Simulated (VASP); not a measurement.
# Sn (Immm) in VASP: single point with LDA

Aim: the single point of Sn with LDA.

Everything below comes from runs of VASP 6.6.1. Logs are shortened: lines on timing, memory, paths and dates and some standing lists are left out, and cuts for length are marked.

**1. The cell of the first run**

Symmetry: Immm, No. 71, orthorhombic system. Conventional cell: a = 3.345 Å, b = 3.440 Å, c = 4.983 Å, α = 90.00°, β = 90.00°, γ = 90.00°. Within 4.4 Å of Sn (site symmetry mmm) lie 12 Sn at 3.35 to 3.46 Å.

**2. Single point, LDA**

The input, INCAR:

```
SYSTEM = Sn
PREC     = Accurate       ! precision mode
ENCUT    = 500            ! plane-wave cutoff, eV
EDIFF    = 1E-6           ! SCF threshold, eV
ISMEAR   = 0              ! smearing method
SIGMA    = 0.15           ! smearing width, eV
LREAL    = .FALSE.        ! projectors in reciprocal space
LASPH    = .TRUE.         ! aspherical terms in the spheres
NELM     = 120            ! most SCF steps
ALGO     = Normal         ! electronic algorithm
ISIF     = 2              ! what is computed and relaxed
LWAVE    = .FALSE.        ! write WAVECAR
LCHARG   = .FALSE.        ! write CHGCAR
NBANDS   = 13             ! bands
GGA_COMPAT= .FALSE.
```

The input, KPOINTS:

```
Automatic mesh
0
G
  22 22 22
  0 0 0
```

The input, POSCAR:

```
Sn
1.0
   -1.6725489275      1.7200244133      2.4917424655
    1.6725489275     -1.7200244133      2.4917424655
    1.6725489275      1.7200244133     -2.4917424655
Sn
1
Direct
    0.0000000000      0.0000000000      0.0000000000
```

Potentials or basis: VASP PAW LDA potentials, release 64 (Sn_d).

Launch:

```bash
$ cat potpaw_LDA.64/Sn_d/POTCAR > POTCAR
$ mpirun -np 1 vasp_std > vasp.out
```

OUTCAR:

```text
SYSTEM = Sn
   PREC = Accurate
   ENCUT = 500
   EDIFF = 1E-6
   ISMEAR = 0
   LREAL = .FALSE.
   LASPH = .TRUE.
   NELM = 120
   ISIF = 2

 ion  position               nearest neighbor table
   1  0.000  0.000  0.000-

  LATTYP: Found a body centered orthorhombic cell.
 ALAT       =     3.3450978550
 B/A-ratio  =     1.0283851103
 C/A-ratio  =     1.4897874881

  Lattice vectors:

 A1 = (  -1.6725489275,   1.7200244133,   2.4917424655)
 A2 = (   1.6725489275,  -1.7200244133,   2.4917424655)
 A3 = (   1.6725489275,   1.7200244133,  -2.4917424655)

Analysis of symmetry for initial positions (statically):
=====================================================================
 Subroutine PRICEL returns:
 Original cell was already a primitive cell.

 Routine SETGRP: Setting up the symmetry group for a
 body centered orthorhombic supercell.

 Subroutine GETGRP returns: Found  8 space group operations
 (whereof  8 operations were pure point group operations)
 out of a pool of  8 trial point group operations.

The static configuration has the point symmetry D_2h.

Analysis of symmetry for dynamics (positions and initial velocities):
=====================================================================
 Subroutine PRICEL returns:
 Original cell was already a primitive cell.

 Routine SETGRP: Setting up the symmetry group for a
 body centered orthorhombic supercell.

 Subroutine GETGRP returns: Found  8 space group operations
 (whereof  8 operations were pure point group operations)
 out of a pool of  8 trial point group operations.

The dynamic configuration has the point symmetry D_2h.

 Subroutine INISYM returns: Found  8 space group operations
 (whereof  8 operations are pure point group operations),
 and found     1 'primitive' translations

----------------------------------------------------------------------------------------

                                     Primitive cell

  volume of cell :      28.6732

  direct lattice vectors                    reciprocal lattice vectors
    -1.672548928  1.720024413  2.491742465     0.000000000  0.290693548  0.200662792
     1.672548928 -1.720024413  2.491742465     0.298944917  0.000000000  0.200662792
     1.672548928  1.720024413 -2.491742465     0.298944917  0.290693548  0.000000000

  length of vectors
     3.459000493  3.459000493  3.459000493     0.353225558  0.360046691  0.416978180

  position of ions in fractional coordinates (direct lattice)
     0.000000000  0.000000000  0.000000000

  ion indices of the primitive-cell ions
   primitive index   ion index
[... 82 lines left out ...]
   TEBEG  =    0.0;   TEEND  =   0.0 temperature during run
   PSTRESS=    0.0 pullay stress
   NELECT =      14.0000    total number of electrons
   NUPDOWN=      -1.0000    fix difference up-down
   EMIN   =  10.00;   EMAX   =-10.00  energy-range for DOS
   EFERMI =   0.00;   METHOD = LEGACY
   ISMEAR =     0;   SIGMA  =   0.15  broadening in eV -4-tet -1-fermi 0-gaus
   EFERMI_NEDOS =   21; number of points for ismear=-14 and -15
   IALGO  =     38    algorithm
   IMIX   =      4    mixing-type and parameters
     AMIX     =   0.40;   BMIX     =  1.00
     AMIX_MAG =   1.60;   BMIX_MAG =  1.00
  volume/ion in A,a.u.               =      28.67       193.50
  Fermi-wavevector in a.u.,A,eV,Ry     =   1.289116  2.436076 22.610433  1.661820
  Thomas-Fermi vector in A             =   2.421028
   LORBIT       =      0    0 simple, 1 ext, 2 COOP (PROOUT), +10 PAW based schemes
   GGA     = CA    functional components
   LHFCALC =     F    Hartree Fock is set to
   AEXX    =    0.0000 exact exchange contribution
   IVDW    =     0    specifies the selected vdW correction
   LEPSILON=     F    determine dielectric tensor
   LRPA    =     F    only Hartree local field effects (RPA)
 non-spin polarized calculation
 Gauss-broadening in eV      SIGMA  =   0.15
  energy-cutoff  :      500.00
  volume of cell :       28.67
 maximum number of plane-waves:       740
 NGX is ok and might be reduce to    28

 number of electron      14.0000000 magnetization

 Free energy of the ion-electron system (eV)
  ---------------------------------------------------
  ext. energy  EPLUGINS =         0.00000000
  ---------------------------------------------------
  free energy    TOTEN  =        -4.39852971 eV

  energy without entropy =       -4.39276087  energy(sigma->0) =       -4.39564529

 E-fermi :   7.2617     XC(G=0): -10.3519

 val. band max:        7.2539357674   @ k =   0.2727  -0.2273   0.1364
 cond. band min:       7.2641299690   @ k =  -0.3182   0.3636   0.0455
 fundamental gap:      0.0101942016
 Fermi energy:         7.2617046500

 k-point     1 :       0.0000    0.0000    0.0000
  band No.  band energies     occupation
      1     -14.2167      2.00000
      2     -14.1993      2.00000
      3     -14.1843      2.00000
      4     -14.1450      2.00000
      5     -14.1208      2.00000
      6      -3.5443      2.00000
      7      14.0613      0.00000
      8      14.3686      0.00000
      9      14.6933      0.00000
     10      17.9461      0.00000
     11      18.5414      0.00000
     12      18.6324      0.00000
     13      19.2513      0.00000
[... 354 lines left out ...]
  band No.  band energies     occupation
      1     -14.2098      2.00000
      2     -14.1960      2.00000
      3     -14.1762      2.00000
      4     -14.0714      2.00000
      5     -14.0688      2.00000
      6       0.3257      2.00000
      7       2.9524      2.00000
      8      12.1646      0.00000
      9      12.8644      0.00000
     10      16.5796      0.00000
     11      17.1708      0.00000
     12      18.2466      0.00000
     13      19.0955      0.00000

 [... further k-points ...]

------------------------ aborting loop because EDIFF is reached ----------------------------------------

  FORCE on cell =-STRESS in cart. coord.  units (eV):
  Direction    XX          YY          ZZ          XY          YZ          ZX
  --------------------------------------------------------------------------------------
  -------------------------------------------------------------------------------------
  Total       -0.7710981     -0.9096581     -0.8757250      0.0000000      0.0000000      0.0000000
  in kB      -43.0867395    -50.8290709    -48.9329870      0.0000000      0.0000000      0.0000000
  external PRESSURE =     -47.6162658 kB  Pullay stress =       0.0000000 kB

 VOLUME and BASIS-vectors are now :
 -----------------------------------------------------------------------------
  energy-cutoff  :      500.00
  volume of cell :       28.67
      direct lattice vectors                 reciprocal lattice vectors
    -1.672548928  1.720024413  2.491742465     0.000000000  0.290693548  0.200662792
     1.672548928 -1.720024413  2.491742465     0.298944917  0.000000000  0.200662792
     1.672548928  1.720024413 -2.491742465     0.298944917  0.290693548  0.000000000

 POSITION                                       TOTAL-FORCE (eV/Angst)
 -----------------------------------------------------------------------------------
      0.00000      0.00000      0.00000         0.000000     -0.000000      0.000000
 -----------------------------------------------------------------------------------
    total drift:                                0.000000      0.000000      0.000000

  FREE ENERGIE OF THE ION-ELECTRON SYSTEM (eV)
  ---------------------------------------------------
  free  energy   TOTEN  =        -4.3985297099 eV

  energy  without entropy=       -4.3927608720  energy(sigma->0) =       -4.39564529
```

OSZICAR:

```text
N       E                     dE             d eps       ncg     rms          rms(c)
DAV:   1     0.797205848871E+02    0.79721E+02   -0.70540E+03 40980   0.154E+03
DAV:   2     0.136892869859E+01   -0.78352E+02   -0.75904E+02 41945   0.334E+02
DAV:   3    -0.428698779254E+01   -0.56559E+01   -0.56343E+01 47225   0.736E+01
DAV:   4    -0.440895341095E+01   -0.12197E+00   -0.12194E+00 48778   0.116E+01
DAV:   5    -0.441320946194E+01   -0.42561E-02   -0.42559E-02 52896   0.211E+00    0.121E+00
DAV:   6    -0.440250395166E+01    0.10706E-01   -0.10348E-02 51649   0.165E+00    0.661E-01
DAV:   7    -0.439874009146E+01    0.37639E-02   -0.61723E-03 51165   0.118E+00    0.873E-02
DAV:   8    -0.439852924518E+01    0.21085E-03   -0.55874E-04 49155   0.414E-01    0.180E-02
DAV:   9    -0.439852980489E+01   -0.55971E-06   -0.10187E-05 54064   0.383E-02    0.110E-02
DAV:  10    -0.439852970993E+01    0.94959E-07   -0.62262E-07 33750   0.929E-03
   1 F= -.43985297E+01 E0= -.43956453E+01  d E =-.576884E-02
```

It took 8.7 min on 1 thread of Oxide Virtual Turin-like, shared host; peak memory 0.52 GiB.

Results:

| Quantity | Value |
| --- | --- |
| Free energy | -4.3985 eV |
| Pressure | -4.8 GPa |
| Band gap on the k mesh | zero (bands 7 and 8 overlap by 8.86 eV) |

Stress tensor (GPa, compression positive):
```
-4.31  0.00  0.00
 0.00 -5.08  0.00
 0.00  0.00 -4.89
```

Caveat: the cell stands under tension; spin-orbit coupling is left out, which moves the levels of the heavy elements.
